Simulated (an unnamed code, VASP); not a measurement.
# Al3Cu2: VASP beside the unnamed code

Contents of INCAR:

```
SYSTEM = Al3Cu2
PREC = Accurate ; ENCUT = 600
EDIFF = 1E-7 ; ISMEAR = 0
SIGMA = 0.1 ; LREAL = .FALSE.
LASPH = .TRUE. ; NELM = 60
ALGO = Fast ; ISIF = 3
LWAVE = .FALSE. ; LCHARG = .FALSE.
GGA = PS ; IBRION = 2
NSW = 100 ; EDIFFG = -0.005
```

Contents of KPOINTS:

```
Automatic mesh
0
G
  12 12 8
  0 0 0
```

POSCAR

```
Al3Cu2
1.0
    4.0919516368      0.0000000000      0.0000000000
   -2.0459758184      3.5437340685      0.0000000000
    0.0000000000      0.0000000000      4.9927787000
Al Cu
3 2
Direct
    0.0000000000      0.0000000000      0.0000000000
    0.3333333300      0.6666666700      0.3499253500
    0.6666666700      0.3333333300      0.6500746500
    0.3333333300      0.6666666700      0.8395121300
    0.6666666700      0.3333333300      0.1604878700
```

Input for the unnamed code:

```yaml
crystal:
  lattice:
    - [4.0919516368, 0.0, 0.0]
    - [-2.0459758184, 3.5437340685, 0.0]
    - [0.0, 0.0, 4.9927787]
  atoms:
    - { symbol: Al, position: [0.0, 0.0, 0.0] }
    - { symbol: Al, position: [0.33333333, 0.66666667, 0.34992535] }
    - { symbol: Al, position: [0.66666667, 0.33333333, 0.65007465] }
    - { symbol: Cu, position: [0.33333333, 0.66666667, 0.83951213] }
    - { symbol: Cu, position: [0.66666667, 0.33333333, 0.16048787] }
basis:
  ecutwfc: 420
kpoints:
  mp_grid: { grid: [12, 12, 8] }
hamiltonian:
  xc: pbesol
scf:
  occupations: { method: gaussian, width: 0.1 }
output:
  forces: true
  stress: true
  eigenvalues: true
relax:
  adjacent_minimum: "off"
  f_tol: 0.005
  max_steps: 80
  cell: { stress_tol: 0.05 }
```

Alike in both runs: task relaxation of cell and atoms; functional PBEsol; k mesh 12 × 12 × 8; occupations gaussian, width 0.1 eV; no spin polarisation.

|  | VASP | unnamed code |
| --- | --- | --- |
| version | VASP 6.6.1 | unnamed code |
| potentials or method | VASP PAW PBE potentials, release 64 (Al, Cu) | scalar-relativistic, plane waves, PAW |
| plane-wave cutoff (eV) | 600 | 420 |
| valence electrons in the cell | 31 | 47 |

The unnamed code gave:

* gap on the k mesh at the Fermi level, each at its own relaxed structure (eV): none
* relaxed volume (Å³/atom): 14.50
* relaxed length of the cell vector where the two differ most in proportion (Å): 4.982

Problem. Estimate VASP's values.

Solution. gap on the k mesh at the Fermi level, each at its own relaxed structure (eV): none; relaxed volume (Å³/atom): 14.54; relaxed length of the cell vector where the two differ most in proportion (Å): 4.987.

VASP's potentials were made for PBE, not for PBEsol. A gap of «none» marks a metal or a gap that the smearing closes. VASP's potentials hold 31 valence electrons a cell and the unnamed code's 47, so a difference there can come from the potentials and not from the codes.

How long it took:

- unnamed code: 78 s of wall time on 1 thread of an Arm Neoverse V2, started by `dft run input.yaml --threads 1 --pin off --max-ram 2560MiB --backend cpu --events-out ev --progress --plain --runs-dir out`.

Each run was timed once on a host shared with other jobs, which can slow it. The unnamed code's time covers its whole relaxation, of 5 steps. The unnamed code was a development build.
